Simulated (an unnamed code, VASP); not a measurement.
# One calculation of AlP, two programs

```
Al P
1.0
     0.00000    2.71685    2.71685
     2.71685    0.00000    2.71685
     2.71685    2.71685    0.00000
Al P
1 1
Direct
  0.00000 0.00000 0.00000
  0.25000 0.25000 0.25000
```

Alike in both runs: functional LDA; k mesh 8 × 8 × 8; occupations gaussian, width 0.02 eV; no spin polarisation.

The unnamed code relaxed the structure, and its values are those at the end. VASP's run is a single point on that final structure, the one shown.

|  | VASP | unnamed code |
| --- | --- | --- |
| version | VASP 6.6.1 | unnamed code |
| potentials or method | VASP PAW LDA potentials, release 64 (Al, P), cutoff 500 eV | scalar-relativistic, plane waves, PAW |
| valence electrons in the cell | 8 | 8 |

|  | VASP | unnamed code | unnamed code less VASP |
| --- | --- | --- | --- |
| gap on the k mesh at the Fermi level (eV) | 1.41 | 1.42 | +0.005 |
| least direct gap on the mesh (eV) | 3.24 | 3.23 | -0.016 |
| pressure (GPa) | 0.1 | 0.0 | -0.05 |

LDA's correlation is that of Perdew and Zunger in VASP and of Perdew and Wang (1992) in the unnamed code.

Cost of the runs:

|  | unnamed code | VASP |
| --- | --- | --- |
| wall time | 2.2 s | not given |
| run on | 2 threads | 1 core |
| processor | AMD EPYC 7R13 (Zen 3) | Intel Xeon 6975P-C |
| launch command | `dft run input.yaml --threads 2 --pin off --max-ram 32768MiB --backend cpu --events-out ev --progress --plain --runs-dir out` | `mpirun -np 1 vasp_std > vasp.out` |

Each time is that of a single run on a host shared with other jobs, which can slow it. The unnamed code's time covers its whole relaxation, of 4 steps. The unnamed code was a development build.
